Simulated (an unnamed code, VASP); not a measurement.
Re in VASP and in the unnamed code

```
CELL_PARAMETERS angstrom
2.79771 0.00000 0.00000
-1.39885 2.42288 0.00000
0.00000 0.00000 4.52295
ATOMIC_POSITIONS crystal
Re 0.33333 0.66667 0.25000
Re 0.66667 0.33333 0.75000
```

Change from the starting cell: volume scaled by 1.025.

Alike in both runs: task single point; functional PBE; k mesh 14 × 14 × 8; occupations fermi-dirac, width 0.08 eV; no spin polarisation.

|  | VASP | unnamed code |
| --- | --- | --- |
| version | VASP 6.6.1 | unnamed code |
| potentials or method | VASP PAW PBE potentials, release 64 (Re), cutoff 520 eV | all-electron LAPW, scalar-relativistic |

```tsv
	VASP	unnamed code	unnamed code less VASP
pressure (GPa)	-9.2	-8.4	+0.79
traceless stress, the component that is largest in VASP (GPa)	-0.18	-0.04	+0.133
```

The unnamed code ran all-electron here, and VASP with PAW potentials.

Spin-orbit coupling is off throughout.

How long it took:

|  | VASP | unnamed code |
| --- | --- | --- |
| wall time | not given | 49 s |
| run on | 1 core | 1 thread |
| processor | Intel Xeon 6975P-C (Granite Rapids) | Arm Neoverse V1 |
| launch command | `mpirun -np 1 vasp_std > vasp.out` | `dft run input.yaml --threads 1 --pin off --max-ram 2048MiB --backend cpu --events-out ev --progress --plain --runs-dir out` |

Each time is that of a single run on a host shared with other jobs, which can slow it. A run may also have computed things that aren't shown. The unnamed code was a development build. These times show the scale of the cost.
